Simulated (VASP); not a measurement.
# SiF (R-3m) in VASP: settings compared, part 2 of 2

VASP 6.6.1.

**3. Single point, PBE0**

This run uses another cell than the first one, of 12.10 Å³/atom.

Contents of POSCAR:

```
SiF
1.0
    1.3386000000      0.7728400000      3.8983100000
   -1.3386000000      0.7728400000      3.8983100000
    0.0000000000     -1.5456800000      3.8983100000
Si F
1 1
Direct
    0.5000000000      0.5000000000      0.5000000000
    0.0000000000      0.0000000000      0.0000000000
```

Contents of INCAR.step1:

```
SYSTEM = SiF
ALGO     = Normal         ! electronic algorithm
EDIFF    = 1E-5           ! SCF threshold, eV
ENCUT    = 520            ! plane-wave cutoff, eV
GGA      = PE             ! functional
ISIF     = 2              ! what is computed and relaxed
ISMEAR   = -1             ! smearing method
LASPH    = .TRUE.         ! aspherical terms in the spheres
LCHARG   = .FALSE.        ! write CHGCAR
LREAL    = .FALSE.        ! projectors in reciprocal space
LWAVE    = .TRUE.         ! write WAVECAR
NBANDS   = 12             ! bands
NELM     = 100            ! most SCF steps
PREC     = Accurate       ! precision mode
SIGMA    = 0.05           ! smearing width, eV
```

Contents of INCAR.step2:

```
SYSTEM = SiF
AEXX     = 0.25           ! exact-exchange fraction
ALGO     = Normal         ! electronic algorithm
EDIFF    = 1E-6           ! SCF threshold, eV
ENCUT    = 520            ! plane-wave cutoff, eV
GGA      = PE             ! functional
ISIF     = 2              ! what is computed and relaxed
ISMEAR   = -1             ! smearing method
ISTART   = 1            
LASPH    = .TRUE.         ! aspherical terms in the spheres
LCHARG   = .FALSE.        ! write CHGCAR
LHFCALC  = .TRUE.         ! exact exchange
LREAL    = .FALSE.        ! projectors in reciprocal space
LWAVE    = .FALSE.        ! write WAVECAR
NBANDS   = 12             ! bands
NELM     = 100            ! most SCF steps
PREC     = Accurate       ! precision mode
PRECFOCK = Normal       
SIGMA    = 0.05           ! smearing width, eV
```

Contents of KPOINTS:

```
k-points
0
G
  6 6 6
  0 0 0
```

Potentials or basis: VASP PAW PBE potentials, release 64 (Si, F).

Started as:

```
cat potpaw_PBE.64/Si/POTCAR potpaw_PBE.64/F/POTCAR > POTCAR
cp INCAR.step1 INCAR
mpirun -np 1 vasp_std > vasp.out
cp INCAR.step2 INCAR
mpirun -np 1 vasp_std > vasp.out
```

Run time: 39 min. Hardware: 1 thread of Intel Xeon Platinum 8375C at 2.90GHz (Ice Lake), shared host; peak memory 0.18 GiB.

It converged, with:

| Quantity | Value |
| --- | --- |
| Free energy | -11.7356 eV |
| Pressure | -3.3 GPa |
| Band gap on the k mesh | zero (an odd number of electrons rules out a gap without spin polarisation) |

Stress tensor (GPa, compression positive):
```
-3.20  0.00  0.00
 0.00 -3.20  0.00
 0.00  0.00 -3.60
```

Levels at points of the mesh, in eV from the Fermi level:
```tsv
k point	band 3	band 4	band 5	band 6	band 7	band 8
(0.00, 0.00, 0.00)	-7.99	-4.05	-4.05	5.49	9.98	13.66
(0.50, 0.00, 0.00)	-6.46	-4.67	-4.55	-1.97	5.05	8.33
(0.50, 0.50, 0.00)	-7.31	-5.00	-4.74	-1.47	7.63	8.72
(0.50, 0.50, 0.50)	-4.05	-4.05	-3.55	1.05	13.25	13.25
```

Caveat: the k points lie up to 0.46 Å⁻¹ apart, too coarse for converged energies and pressures of a metal; the PAW data sets were made with another functional, which shifts forces and pressure a little; an odd number of electrons without spin polarisation forces a metal; a magnetic or distorted state may lie lower.

**4. Single point, PBEsol-based screened hybrid with 25 % exact exchange**

This run uses another cell than the first one, of 11.30 Å³/atom.

Contents of POSCAR:

```
SiF
1.0
    1.3035159697      0.7525852960      3.8394921454
   -1.3035159697      0.7525852960      3.8394921454
    0.0000000000     -1.5051705920      3.8394921454
Si F
1 1
Direct
    0.5000000000      0.5000000000      0.5000000000
    0.0000000000      0.0000000000      0.0000000000
```

Contents of INCAR.step1:

```
ALGO     = Normal         # electronic algorithm
EDIFF    = 1E-5           # SCF threshold, eV
ENCUT    = 520            # plane-wave cutoff, eV
GGA      = PE             # functional
ISIF     = 2              # what is computed and relaxed
ISMEAR   = -1             # smearing method
LASPH    = T              # aspherical terms in the spheres
LCHARG   = F              # write CHGCAR
LREAL    = F              # projectors in reciprocal space
LWAVE    = T              # write WAVECAR
NBANDS   = 12             # bands
NELM     = 60             # most SCF steps
PREC     = Accurate       # precision mode
SIGMA    = 0.05           # smearing width, eV
```

Contents of INCAR.step2:

```
AEXX     = 0.25           # exact-exchange fraction
ALGO     = Normal         # electronic algorithm
EDIFF    = 1E-7           # SCF threshold, eV
ENCUT    = 520            # plane-wave cutoff, eV
GGA      = PS             # functional
HFSCREEN = 0.207          # screening, 1/A
ISIF     = 2              # what is computed and relaxed
ISMEAR   = -1             # smearing method
ISTART   = 1            
LASPH    = T              # aspherical terms in the spheres
LCHARG   = F              # write CHGCAR
LHFCALC  = T              # exact exchange
LREAL    = F              # projectors in reciprocal space
LWAVE    = F              # write WAVECAR
NBANDS   = 12             # bands
NELM     = 60             # most SCF steps
PREC     = Accurate       # precision mode
PRECFOCK = Normal       
SIGMA    = 0.05           # smearing width, eV
```

Contents of KPOINTS:

```
k-points
0
Gamma
  6 6 6
```

Started as:

```
cat potpaw_PBE.64/Si/POTCAR potpaw_PBE.64/F/POTCAR > POTCAR
cp INCAR.step1 INCAR
mpirun -np 1 vasp_std > vasp.out
cp INCAR.step2 INCAR
mpirun -np 1 vasp_std > vasp.out
```

It took 25 min on 1 thread of Intel Xeon Platinum 8488C (Sapphire Rapids), shared host; peak memory 0.28 GiB.

The run converged. Its results:

```yaml
Free_energy: -11.3581 eV
Pressure: -0.1 GPa
Band_gap_on_the_k_mesh: zero (an odd number of electrons rules out a gap without spin polarisation)
```

Stress tensor (GPa, compression positive):
```
-0.13  0.00  0.00
 0.00 -0.13  0.00
 0.00  0.00 -0.03
```

Levels at points of the mesh, in eV from the Fermi level:
| k point | band 1 | band 2 | band 3 | band 4 | band 5 | band 6 | band 7 | band 8 | band 9 | band 10 |
| --- | --- | --- | --- | --- | --- | --- | --- | --- | --- | --- |
| (0.00, 0.00, 0.00) | -26.55 | -11.84 | -8.44 | -4.03 | -4.03 | 5.05 | 9.48 | 14.14 | 14.14 | 15.22 |
| (0.50, 0.00, 0.00) | -25.53 | -9.07 | -6.74 | -4.74 | -4.69 | -1.64 | 4.54 | 8.28 | 10.37 | 12.13 |
| (0.50, 0.50, 0.00) | -25.51 | -8.64 | -7.66 | -4.81 | -4.72 | -1.47 | 7.40 | 8.10 | 8.94 | 10.17 |
| (0.50, 0.50, 0.50) | -26.43 | -13.94 | -4.04 | -4.04 | -3.60 | 0.42 | 13.67 | 13.67 | 14.38 | 15.72 |

Caveat: the k points lie up to 0.47 Å⁻¹ apart, too coarse for converged energies and pressures of a metal; the PAW data sets were made with another functional, which shifts forces and pressure a little; an odd number of electrons without spin polarisation forces a metal; a magnetic or distorted state may lie lower.

**5. Single point, HSE06**

This run uses another cell than the first one, of 11.64 Å³/atom.

Contents of POSCAR:

```
SiF
1.0
    1.3175058982      0.7606623850      3.8720912583
   -1.3175058982      0.7606623850      3.8720912583
    0.0000000000     -1.5213247700      3.8720912583
Si F
1 1
Direct
    0.5000000000      0.5000000000      0.5000000000
    0.0000000000      0.0000000000      0.0000000000
```

Contents of INCAR.step1:

```
SYSTEM = SiF
PREC = Accurate ; ENCUT = 520
EDIFF = 1E-5 ; ISMEAR = -1
SIGMA = 0.05 ; LREAL = .FALSE.
LASPH = .TRUE. ; NELM = 80
ALGO = Normal ; ISIF = 2
LWAVE = .TRUE. ; GGA = PE
NBANDS = 12
```

Contents of INCAR.step2:

```
SYSTEM = SiF
PREC = Accurate ; ENCUT = 520
EDIFF = 1E-6 ; ISMEAR = -1
SIGMA = 0.05 ; LREAL = .FALSE.
LASPH = .TRUE. ; NELM = 80
ALGO = Normal ; ISIF = 2
LWAVE = .FALSE. ; LCHARG = .TRUE.
GGA = PE ; LHFCALC = .TRUE.
HFSCREEN = 0.2079 ; PRECFOCK = Normal
LELF = .TRUE. ; LVHAR = .TRUE.
ISTART = 1 ; NBANDS = 12
```

Contents of KPOINTS:

```
regular mesh
0
G
  6 6 6
  0 0 0
```

Started as:

```
cat potpaw_PBE.64/Si/POTCAR potpaw_PBE.64/F/POTCAR > POTCAR
cp INCAR.step1 INCAR
mpirun -np 1 vasp_std > vasp.out
cp INCAR.step2 INCAR
mpirun -np 1 vasp_std > vasp.out
```

It took 25 min on 1 thread of Intel Xeon Platinum 8488C (Sapphire Rapids), shared host; peak memory 0.28 GiB.

It converged, with:

| Item | Value |
| --- | --- |
| Free energy | -10.8883 eV |
| Pressure | -0.2 GPa |
| Band gap on the k mesh | zero (an odd number of electrons rules out a gap without spin polarisation) |

Stress tensor (GPa, compression positive):
```
-0.26  0.00  0.00
 0.00 -0.26  0.00
 0.00  0.00 -0.11
```

Levels at points of the mesh, in eV from the Fermi level:
| k point | band 2 | band 3 | band 4 | band 5 | band 6 | band 7 | band 8 | band 9 |
| --- | --- | --- | --- | --- | --- | --- | --- | --- |
| (0.00, 0.00, 0.00) | -11.63 | -8.02 | -3.83 | -3.83 | 5.05 | 9.61 | 13.77 | 13.77 |
| (0.50, 0.00, 0.00) | -8.69 | -6.40 | -4.49 | -4.49 | -1.65 | 4.63 | 8.13 | 10.34 |
| (0.50, 0.50, 0.00) | -8.24 | -7.28 | -4.67 | -4.56 | -1.34 | 7.33 | 8.24 | 8.75 |
| (0.50, 0.50, 0.50) | -13.56 | -3.84 | -3.84 | -3.43 | 0.55 | 13.34 | 13.34 | 14.36 |

Caveat: the k points lie up to 0.47 Å⁻¹ apart, too coarse for converged energies and pressures of a metal; the PAW data sets were made with another functional, which shifts forces and pressure a little; an odd number of electrons without spin polarisation forces a metal; a magnetic or distorted state may lie lower.

**6. Single point, PBE**

This run uses another cell than the first one, of 12.10 Å³/atom.

Contents of INCAR:

```
SYSTEM = SiF
PREC = Accurate
ENCUT = 600
EDIFF = 1E-6
ISMEAR = -1
SIGMA = 0.03
LREAL = .False.
LASPH = .True.
NELM = 120
ALGO = Normal
ISIF = 2
LWAVE = .False.
LCHARG = .False.
GGA = PE
NBANDS = 12
GGA_COMPAT = .False.
```

Contents of KPOINTS:

```
regular mesh
0
Gamma
  7 7 7
  0 0 0
```

Contents of POSCAR:

```
SiF
1.0
    1.3386000000      0.7728400000      3.8983100000
   -1.3386000000      0.7728400000      3.8983100000
    0.0000000000     -1.5456800000      3.8983100000
Si F
1 1
Direct
    0.5000000000      0.5000000000      0.5000000000
    0.0000000000      0.0000000000      0.0000000000
```

Potentials or basis: VASP PAW PBE potentials, release 64 (Si, F).

Started as:

```
cat potpaw_PBE.64/Si/POTCAR potpaw_PBE.64/F/POTCAR > POTCAR
mpirun -np 1 vasp_std > vasp.out
```

Run time: 20 s. Hardware: 1 thread of Intel Xeon (Emerald Rapids), shared host; peak memory 0.19 GiB.

The run converged. Its results:

```
Free energy            : -8.7135 eV
Pressure               : -0.5 GPa
Band gap on the k mesh : zero (an odd number of electrons rules out a gap without spin polarisation)
```

Stress tensor (GPa, compression positive):
```
-0.21  0.00  0.00
 0.00 -0.21  0.00
 0.00  0.00 -1.05
```

Levels at points of the mesh, in eV from the Fermi level:
```tsv
k point	band 1	band 2	band 3	band 4	band 5	band 6	band 7	band 8	band 9	band 10
(0.00, 0.00, 0.00)	-23.92	-10.69	-7.22	-3.35	-3.35	3.38	7.79	11.17	11.17	12.94
```

Caveat: the k points lie up to 0.39 Å⁻¹ apart, too coarse for converged energies and pressures of a metal; an odd number of electrons without spin polarisation forces a metal; a magnetic or distorted state may lie lower.

**7. The runs side by side**

```csv
level,cell,k mesh,cutoff (eV),smearing,grid for exact exchange (PRECFOCK),share of exact exchange,screening parameter,gap on the mesh (eV),pressure (GPa)
PBEsol-based global hybrid with 25 % exact exchange,"a = 4.121 Å, angles 36.9°, 2 atoms",6 × 6 × 6,520,fermi-dirac 0.05 eV,Normal,0.25,-,none,-0.2
PBE0,"a = 4.194 Å, angles 37.2°, 2 atoms",6 × 6 × 6,520,fermi-dirac 0.05 eV,Normal,0.25,-,none,-3.3
PBEsol-based screened hybrid with 25 % exact exchange,"a = 4.124 Å, angles 36.9°, 2 atoms",6 × 6 × 6,520,fermi-dirac 0.05 eV,Normal,0.25,0.207 1/Å,none,-0.1
HSE06,"a = 4.160 Å, angles 36.9°, 2 atoms",6 × 6 × 6,520,fermi-dirac 0.05 eV,Normal,0.25,0.2079 1/Å,none,-0.2
PBE,"a = 4.194 Å, angles 37.2°, 2 atoms",7 × 7 × 7,600,fermi-dirac 0.03 eV,-,-,-,none,-0.5
```

Alike in all rows: task single point; potentials or basis VASP PAW PBE potentials, release 64 (Si, F); no spin polarisation.

Caveats: all runs use coarse meshes; an odd number of electrons without spin polarisation forces a metal; a magnetic or distorted state may lie lower; the PAW data sets were made with another functional, which shifts forces and pressure a little (at least some runs).

Absolute energies hang on the potentials; compare differences alone.
